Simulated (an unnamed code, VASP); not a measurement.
## One calculation of TaInS3, two programs

```
Ta In S
1.0
    -3.31915    3.31915    4.93974
     3.31915   -3.31915    4.93974
     3.31915    3.31915   -4.93974
Ta In S
2 2 6
Direct
  0.50000 0.50000 0.00000
  0.00000 0.00000 0.00000
  0.75000 0.25000 0.50000
  0.25000 0.75000 0.50000
  0.31780 0.81780 0.13561
  0.81780 0.68220 0.50000
  0.75000 0.75000 0.00000
  0.68220 0.18220 0.86439
  0.18220 0.31780 0.50000
  0.25000 0.25000 0.00000
```

Alike in both runs: functional PBE; k mesh 4 × 4 × 4; occupations gaussian, width 0.1 eV; no spin polarisation.

The unnamed code relaxed the structure, and its values are those at the end. VASP's run is a single point on that final structure, the one shown.

```csv
,VASP,unnamed code
version,VASP 6.6.1,unnamed code
potentials or method,"VASP PAW PBE potentials, release 64 (Ta_pv, In_d, S)","scalar-relativistic, plane waves, PAW"
plane-wave cutoff (eV),520,420
valence electrons in the cell,84,88
```

```csv
,VASP,unnamed code,unnamed code less VASP
gap on the k mesh at the Fermi level (eV),none,none,-
pressure (GPa),0.0,0.0,+0.02
rms of the force components (eV/Å),0.014,0.012,-0.0015
```

A gap of «none» marks a metal or a gap that the smearing closes. With one functional, cell and mesh, what is left measures potentials, basis and numerics. VASP's potentials hold 84 valence electrons a cell and the unnamed code's 88, so a difference there can come from the potentials and not from the codes.

Neither program's run includes spin-orbit coupling.

Run times:

|  | unnamed code | VASP |
| --- | --- | --- |
| wall time | 142 s | not given |
| run on | 1 thread | 1 core |
| processor | Intel Xeon at 2.5 GHz (Skylake/Cascade Lake) | Intel Xeon 6975P-C (Granite Rapids) |
| launch command | `dft run input.yaml --threads 1 --pin off --max-ram 2560MiB --backend cpu --events-out ev --progress --plain --runs-dir out` | `mpirun -np 1 vasp_std > vasp.out` |

Each time is that of a single run on a host shared with other jobs, which can slow it. The unnamed code's time covers its whole relaxation, of 6 steps. The unnamed code was a development build. These times show the scale of the cost.
